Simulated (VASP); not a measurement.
# Sn5As3 (P-6m2) in VASP: further runs

Runs on Sn5As3. Level: PBE. Tasks: single point.

Program: VASP 6.6.1. These are calculated values, not measurements. Logs are shortened: lines on timing, memory, paths and dates and some standing lists are left out, and cuts for length are marked.

## (1) The cell of the first run

It takes space group P-6m2 (No. 187, hexagonal). Conventional cell: a = 7.870 Å, b = 7.870 Å, c = 6.372 Å, α = 90.00°, β = 90.00°, γ = 120.00°. Sn (site symmetry mm2) has 2 As at 2.86 Å and 4 Sn at 3.08 to 3.38 Å within 3.8 Å. Within 4.0 Å of Sn (site symmetry 3m) lie 5 Sn at 3.06 to 3.31 Å and 3 As at 3.48 Å. As (site symmetry mm2) has 2 As at 2.56 Å and 4 Sn at 2.86 to 3.48 Å within 3.5 Å.

The cell was generated, and may not be a known phase.

## (2) Single point, PBE

File INCAR:

```
SYSTEM = Sn5As3
ALGO = Normal ; EDIFF = 1E-6
ENCUT = 500 ; GGA = PE
GGA_COMPAT = .FALSE. ; ISIF = 2
ISMEAR = 0 ; LASPH = .TRUE.
LCHARG = .FALSE. ; LREAL = .FALSE.
LWAVE = .FALSE. ; NBANDS = 52
NELM = 120 ; PREC = Accurate
SIGMA = 0.2
```

File KPOINTS:

```
k-points
0
G
  3 3 3
  0 0 0
```

File POSCAR:

```
Sn5As3
1.0
    7.8700151956      0.0000000037      0.0000000000
   -3.9350076010      6.8156330857      0.0000000000
    0.0000000000      0.0000000000      6.3720387504
Sn As
5 3
Direct
    0.8569392872      0.1430607128      0.5000000000
    0.8569392872      0.7138785744      0.5000000000
    0.2861214256      0.1430607128      0.5000000000
    0.6666666667      0.3333333333      0.7596944258
    0.6666666667      0.3333333333      0.2403055742
    0.4416986938      0.5583013062      0.5000000000
    0.4416986938      0.8833973876      0.5000000000
    0.1166026124      0.5583013062      0.5000000000
```

Potentials or basis: VASP PAW PBE potentials, release 64 (Sn_d, As).

Command:

```sh
$ cat potpaw_PBE.64/Sn_d/POTCAR potpaw_PBE.64/As/POTCAR > POTCAR
$ mpirun -np 1 vasp_std > vasp.out
```

OUTCAR:

```text
SYSTEM = Sn5As3
   EDIFF = 1E-6
   ENCUT = 500
   GGA = PE
   ISIF = 2
   ISMEAR = 0
   LASPH = .TRUE.
   LREAL = .FALSE.
   NELM = 120
   PREC = Accurate

 ion  position               nearest neighbor table
   1  0.857  0.143  0.500-   8 2.86   7 2.86   4 3.08   5 3.08   2 3.38   3 3.38
   2  0.857  0.714  0.500-   8 2.86   6 2.86   4 3.08   5 3.08   1 3.38   3 3.38
   3  0.286  0.143  0.500-   6 2.86   7 2.86   4 3.08   5 3.08   2 3.38   1 3.38
   4  0.667  0.333  0.760-   5 3.06   1 3.08   2 3.08   3 3.08   5 3.31
   5  0.667  0.333  0.240-   4 3.06   1 3.08   2 3.08   3 3.08   4 3.31
   6  0.442  0.558  0.500-   7 2.56   8 2.56   3 2.86   2 2.86
   7  0.442  0.883  0.500-   6 2.56   8 2.56   3 2.86   1 2.86
   8  0.117  0.558  0.500-   7 2.56   6 2.56   1 2.86   2 2.86

  LATTYP: Found a hexagonal cell.
 ALAT       =     7.8700151956
 C/A-ratio  =     0.8096602855

  Lattice vectors:

 A1 = (   7.8700151956,   0.0000000037,   0.0000000000)
 A2 = (  -3.9350076010,   6.8156330857,   0.0000000000)
 A3 = (   0.0000000000,   0.0000000000,   6.3720387504)

Analysis of symmetry for initial positions (statically):
=====================================================================
 Subroutine PRICEL returns:
 Original cell was already a primitive cell.

 Routine SETGRP: Setting up the symmetry group for a
 hexagonal supercell.

 Subroutine GETGRP returns: Found 12 space group operations
 (whereof 12 operations were pure point group operations)
 out of a pool of 24 trial point group operations.

The static configuration has the point symmetry D_3h.

Analysis of symmetry for dynamics (positions and initial velocities):
=====================================================================
 Subroutine PRICEL returns:
 Original cell was already a primitive cell.

 Routine SETGRP: Setting up the symmetry group for a
 hexagonal supercell.

 Subroutine GETGRP returns: Found 12 space group operations
 (whereof 12 operations were pure point group operations)
 out of a pool of 24 trial point group operations.

The dynamic configuration has the point symmetry D_3h.

 Subroutine INISYM returns: Found 12 space group operations
 (whereof 12 operations are pure point group operations),
 and found     1 'primitive' translations

----------------------------------------------------------------------------------------

                                     Primitive cell

  volume of cell :     341.7907

  direct lattice vectors                    reciprocal lattice vectors
     7.870015196  0.000000004  0.000000000     0.127064558  0.073360757  0.000000000
[... 88 lines left out ...]
   TEBEG  =    0.0;   TEEND  =   0.0 temperature during run
   PSTRESS=    0.0 pullay stress
   NELECT =      85.0000    total number of electrons
   NUPDOWN=      -1.0000    fix difference up-down
   EMIN   =  10.00;   EMAX   =-10.00  energy-range for DOS
   EFERMI =   0.00;   METHOD = LEGACY
   ISMEAR =     0;   SIGMA  =   0.20  broadening in eV -4-tet -1-fermi 0-gaus
   EFERMI_NEDOS =   21; number of points for ismear=-14 and -15
   IALGO  =     38    algorithm
   IMIX   =      4    mixing-type and parameters
     AMIX     =   0.40;   BMIX     =  1.00
     AMIX_MAG =   1.60;   BMIX_MAG =  1.00
  volume/ion in A,a.u.               =      42.72       288.31
  Fermi-wavevector in a.u.,A,eV,Ry     =   1.029503  1.945479 14.420503  1.059877
  Thomas-Fermi vector in A             =   2.163554
   LORBIT       =      0    0 simple, 1 ext, 2 COOP (PROOUT), +10 PAW based schemes
   GGA     = PE    functional components
   LHFCALC =     F    Hartree Fock is set to
   AEXX    =    0.0000 exact exchange contribution
   IVDW    =     0    specifies the selected vdW correction
   LEPSILON=     F    determine dielectric tensor
   LRPA    =     F    only Hartree local field effects (RPA)
 non-spin polarized calculation
 Gauss-broadening in eV      SIGMA  =   0.20
  energy-cutoff  :      500.00
  volume of cell :      341.79
 maximum number of plane-waves:      8729
 NGX is ok and might be reduce to    60

 number of electron      85.0000040 magnetization

 Free energy of the ion-electron system (eV)
  ---------------------------------------------------
  ext. energy  EPLUGINS =         0.00000000
  ---------------------------------------------------
  free energy    TOTEN  =       -30.41044124 eV

  energy without entropy =      -30.30123920  energy(sigma->0) =      -30.35584022

 E-fermi :   2.4255     XC(G=0):  -7.2071

 val. band max:        2.2810707024   @ k =   0.3333   0.3333   0.0000
 cond. band min:       2.4403418740   @ k =   0.3333   0.3333   0.3333
 fundamental gap:      0.1592711716
 Fermi energy:         2.4255252137

 k-point     1 :       0.0000    0.0000    0.0000
  band No.  band energies     occupation
      1     -19.0945      2.00000
      2     -19.0713      2.00000
      3     -19.0713      2.00000
      4     -19.0677      2.00000
      5     -19.0677      2.00000
      6     -19.0416      2.00000
[... 319 lines left out ...]
     51       5.5779      0.00000
     52       5.6470      0.00000

------------------------ aborting loop because EDIFF is reached ----------------------------------------

  FORCE on cell =-STRESS in cart. coord.  units (eV):
  Direction    XX          YY          ZZ          XY          YZ          ZX
  --------------------------------------------------------------------------------------
  -------------------------------------------------------------------------------------
  Total        0.0269607      0.0269607      0.0140551      0.0000000      0.0000000      0.0000000
  in kB        0.1263810      0.1263810      0.0658846      0.0000000      0.0000000      0.0000000
  external PRESSURE =       0.1062155 kB  Pullay stress =       0.0000000 kB

 VOLUME and BASIS-vectors are now :
 -----------------------------------------------------------------------------
  energy-cutoff  :      500.00
  volume of cell :      341.79
      direct lattice vectors                 reciprocal lattice vectors
     7.870015196  0.000000004  0.000000000     0.127064558  0.073360757  0.000000000
    -3.935007601  6.815633086  0.000000000    -0.000000000  0.146721513  0.000000000
     0.000000000  0.000000000  6.372038750     0.000000000  0.000000000  0.156935643

 POSITION                                       TOTAL-FORCE (eV/Angst)
 -----------------------------------------------------------------------------------
      6.18118      0.97505      3.18602        -0.006200      0.003579      0.000000
      3.93501      4.86553      3.18602         0.000000     -0.007159     -0.000000
      1.68883      0.97505      3.18602         0.006200      0.003579      0.000000
      3.93501      2.27188      4.84080         0.000000      0.000000      0.002575
      3.93501      2.27188      1.53124         0.000000      0.000000     -0.002575
      1.27926      3.80518      3.18602         0.021374     -0.012340     -0.000000
     -0.00000      6.02091      3.18602        -0.000000      0.024680      0.000000
     -1.27926      3.80518      3.18602        -0.021374     -0.012340     -0.000000
 -----------------------------------------------------------------------------------
    total drift:                               -0.000002      0.000001     -0.000000

  FREE ENERGIE OF THE ION-ELECTRON SYSTEM (eV)
  ---------------------------------------------------
  free  energy   TOTEN  =       -30.4104412401 eV

  energy  without entropy=      -30.3012392002  energy(sigma->0) =      -30.35584022
```

It took 2.1 min on 1 thread of Intel Xeon 8481C, shared host; peak memory 0.44 GiB.

What came out:

```yaml
Free_energy: -30.4104 eV
Pressure: 0.0 GPa
Largest_force: 0.025 eV/Å
Band_gap_on_the_k_mesh: zero (an odd number of electrons rules out a gap without spin polarisation)
```

Forces in eV/Å, atoms in the order of the input:
```
Sn  -0.006  0.004  0.000
Sn   0.000 -0.007  0.000
Sn   0.006  0.004  0.000
Sn   0.000  0.000  0.003
Sn   0.000  0.000 -0.003
As   0.021 -0.012  0.000
As   0.000  0.025  0.000
As  -0.021 -0.012  0.000
```

Levels at points of the mesh, in eV from the Fermi level:
| k point | band 40 | band 41 | band 42 | band 43 | band 44 | band 45 |
| --- | --- | --- | --- | --- | --- | --- |
| (0.00, 0.00, 0.00) | -1.36 | -1.24 | -1.24 | -1.00 | 0.42 | 0.42 |

Caveat: spin-orbit coupling is left out, which moves the levels of the heavy elements.

## (3) Single point, PBE

This run uses another cell than the first one, of 39.83 Å³/atom.

File INCAR:

```
SYSTEM = Sn5As3
PREC = Accurate ; ENCUT = 500
EDIFF = 1E-6 ; ISMEAR = 0
SIGMA = 0.2 ; LREAL = .False.
LASPH = .True. ; NELM = 120
ALGO = Normal ; ISIF = 2
LWAVE = .False. ; LCHARG = .True.
GGA = PE ; LELF = .True.
LVHAR = .True. ; NBANDS = 52
GGA_COMPAT = .False.
```

File KPOINTS:

```
Automatic mesh
0
Gamma
  3 3 2
  0 0 0
```

File POSCAR:

```
Sn5As3
1.0
    7.9283212173     -0.0000000037      0.0000000000
   -3.9641606054      6.8661275854      0.0000000000
    0.0000000000      0.0000000000      5.8532797857
Sn As
5 3
Direct
    0.6666666667      0.3333333333      0.2558349900
    0.6666666667      0.3333333333      0.7441650100
    0.8634643431      0.1365356569      0.0000000000
    0.8634643431      0.7269286862      0.0000000000
    0.2730713138      0.1365356569      0.0000000000
    0.4409574789      0.5590425211      0.0000000000
    0.4409574789      0.8819149578      0.0000000000
    0.1180850422      0.5590425211      0.0000000000
```

Potentials or basis: VASP PAW PBE potentials, release 64 (Sn_d, As).

Command:

```sh
$ cat potpaw_PBE.64/Sn_d/POTCAR potpaw_PBE.64/As/POTCAR > POTCAR
$ mpirun -np 1 vasp_std > vasp.out
```

It took 2.3 min on 1 thread of Intel Xeon 8481C, shared host; peak memory 0.46 GiB.

Results (log left out):

| Item | Value |
| --- | --- |
| Free energy | -30.3807 eV |
| Pressure | -0.1 GPa |
| Largest force | 0.046 eV/Å |
| Band gap on the k mesh | zero (an odd number of electrons rules out a gap without spin polarisation) |

Forces on the atoms (eV/Å):
```
Sn   0.000  0.000 -0.001
Sn   0.000  0.000  0.001
Sn  -0.023  0.013  0.000
Sn   0.000 -0.026  0.000
Sn   0.023  0.013  0.000
As   0.040 -0.023  0.000
As   0.000  0.046  0.000
As  -0.040 -0.023  0.000
```

Stress tensor (GPa, compression positive):
```
-0.10  0.00  0.00
 0.00 -0.10  0.00
 0.00  0.00  0.01
```

Levels at points of the mesh, in eV from the Fermi level:
| k point | band 39 | band 40 | band 41 | band 42 | band 43 | band 44 | band 45 | band 46 | band 47 | band 48 |
| --- | --- | --- | --- | --- | --- | --- | --- | --- | --- | --- |
| (0.00, 0.00, 0.00) | -1.37 | -1.37 | -1.19 | -1.19 | -0.88 | 0.51 | 0.51 | 0.52 | 1.22 | 1.22 |
| (0.00, 0.00, 0.50) | -1.49 | -1.32 | -1.32 | -0.86 | -0.32 | 0.04 | 0.04 | 1.26 | 1.73 | 1.89 |

Caveat: the k points lie up to 0.54 Å⁻¹ apart, too coarse for converged energies and pressures of a metal; spin-orbit coupling is left out, which moves the levels of the heavy elements.

## (4) Single point, PBE

This run uses another cell than the first one, of 40.63 Å³/atom.

File INCAR:

```
SYSTEM = Sn5As3
  ALGO = Normal
  EDIFF = 1E-6
  ENCUT = 500
  GGA = PE
  GGA_COMPAT = .False.
  ISIF = 2
  ISMEAR = 0
  LASPH = .True.
  LCHARG = .False.
  LREAL = .False.
  LWAVE = .False.
  NBANDS = 52
  NELM = 120
  PREC = Accurate
  SIGMA = 0.2
```

File KPOINTS:

```
k-points
0
Gamma
  3 3 2
  0 0 0
```

File POSCAR:

```
Sn5As3
1.0
    6.0479791417      0.0000000030      0.0000000000
   -3.0239895735      5.2377035768      0.0000000000
    0.0000000000      0.0000000000     10.2607944878
Sn As
5 3
Direct
    0.0000000000      0.0000000000      0.5000000000
    0.1674959512      0.8325040488      0.0000000000
    0.1674959512      0.3349919024      0.0000000000
    0.6650080976      0.8325040488      0.0000000000
    0.6666666667      0.3333333333      0.5000000000
    0.6666666667      0.3333333333      0.2474277643
    0.6666666667      0.3333333333      0.7525722357
    0.6666666667      0.3333333333      0.0000000000
```

Command:

```sh
$ cat potpaw_PBE.64/Sn_d/POTCAR potpaw_PBE.64/As/POTCAR > POTCAR
$ mpirun -np 1 vasp_std > vasp.out
```

It took 2.6 min on 1 thread of Intel Xeon 8481C, shared host; peak memory 0.46 GiB.

The run converged. Its results:

| Item | Value |
| --- | --- |
| Free energy | -27.8742 eV |
| Pressure | -0.1 GPa |
| Largest force | 0.023 eV/Å |
| Band gap on the k mesh | zero (an odd number of electrons rules out a gap without spin polarisation) |

Forces on the atoms (eV/Å):
```
Sn   0.000  0.000  0.000
Sn   0.014 -0.008  0.000
Sn   0.000  0.016  0.000
Sn  -0.014 -0.008  0.000
Sn   0.000  0.000  0.000
As   0.000  0.000 -0.023
As   0.000  0.000  0.023
As   0.000  0.000  0.000
```

Levels at points of the mesh, in eV from the Fermi level:
```csv
k point,band 38,band 39,band 40,band 41,band 42,band 43,band 44,band 45,band 46,band 47
"(0.00, 0.00, 0.00)",-1.57,-1.56,-1.56,-0.87,-0.87,0.46,0.46,0.52,1.62,1.62
"(0.00, 0.00, 0.50)",-1.87,-1.78,-1.78,-1.09,-0.17,-0.17,0.02,0.02,0.30,1.56
```

Caveat: the k points lie up to 0.40 Å⁻¹ apart, too coarse for converged energies and pressures of a metal; spin-orbit coupling is left out, which moves the levels of the heavy elements.

## (5) Summary

```tsv
cell	k mesh	gap on the mesh (eV)	pressure (GPa)	largest force (eV/Å)
a = 7.870, b = 7.870, c = 6.372 Å, angles 90.0, 90.0, 120.0°, 8 atoms, atomic positions A	3 × 3 × 3	none	0.0	0.02
a = 7.928, b = 7.928, c = 5.853 Å, angles 90.0, 90.0, 120.0°, 8 atoms, atomic positions B	3 × 3 × 2	none	-0.1	0.05
a = 6.048, b = 6.048, c = 10.261 Å, angles 90.0, 90.0, 120.0°, 8 atoms, atomic positions C	3 × 3 × 2	none	-0.1	0.02
```

Alike in all rows: task single point; level PBE; potentials or basis VASP PAW PBE potentials, release 64 (Sn_d, As); no spin polarisation; cutoff (eV) 500; smearing gaussian 0.2 eV.

Caveats: some runs use coarse meshes; spin-orbit coupling is left out, which moves the levels of the heavy elements.

Total energies depend on the potentials used, so only differences within one code and one set of settings carry meaning.

The gap in the log of VASP goes by the Fermi energy; the results here count the filled bands.